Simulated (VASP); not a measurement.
Input of a VASP 6.6.1 run:

INCAR

```
ALGO     = Normal         # electronic algorithm
EDIFF    = 1E-6           # SCF threshold, eV
ENCUT    = 520            # plane-wave cutoff, eV
GGA      = PE             # functional
ISIF     = 2              # what is computed and relaxed
ISMEAR   = 0              # smearing method
LASPH    = True           # aspherical terms in the spheres
LCHARG   = False          # write CHGCAR
LREAL    = False          # projectors in reciprocal space
LWAVE    = False          # write WAVECAR
NBANDS   = 15             # bands
NELM     = 100            # most SCF steps
PREC     = Accurate       # precision mode
SIGMA    = 0.1            # smearing width, eV
```

KPOINTS

```
k-points
0
Gamma
  12 12 10
```

File POSCAR:

```
CoBr
1.0
    3.3059355758      0.0000000000      0.0000000000
   -1.6529677879      2.8630241919      0.0000000000
    0.0000000000      0.0000000000      4.4364053626
Co Br
1 1
Direct
    0.0000000000      0.0000000000      0.0000000000
    0.0000000000      0.0000000000      0.5000000000
```

Potentials or basis: VASP PAW PBE potentials, release 64 (Co, Br).

Run with:

```bash
$ cat potpaw_PBE.64/Co/POTCAR potpaw_PBE.64/Br/POTCAR > POTCAR
$ mpirun -np 1 vasp_std > vasp.out
```

(1) Estimate the pressure.

(2) What does it give for the band gap on the k mesh?

Answers

(1) 0.2 GPa.

(2) zero (bands 8 and 9 overlap by 1.30 eV).

Caveat: the run has no spin polarisation; semilocal functionals often make such compounds metallic where correlation or magnetic order opens a gap, which also shifts bond lengths.

Cost: the PBE single point behind this (2 atoms in its input) took 2.4 min on one MPI rank of virtual AMD Turin. The host was shared with other jobs, which can slow a run.
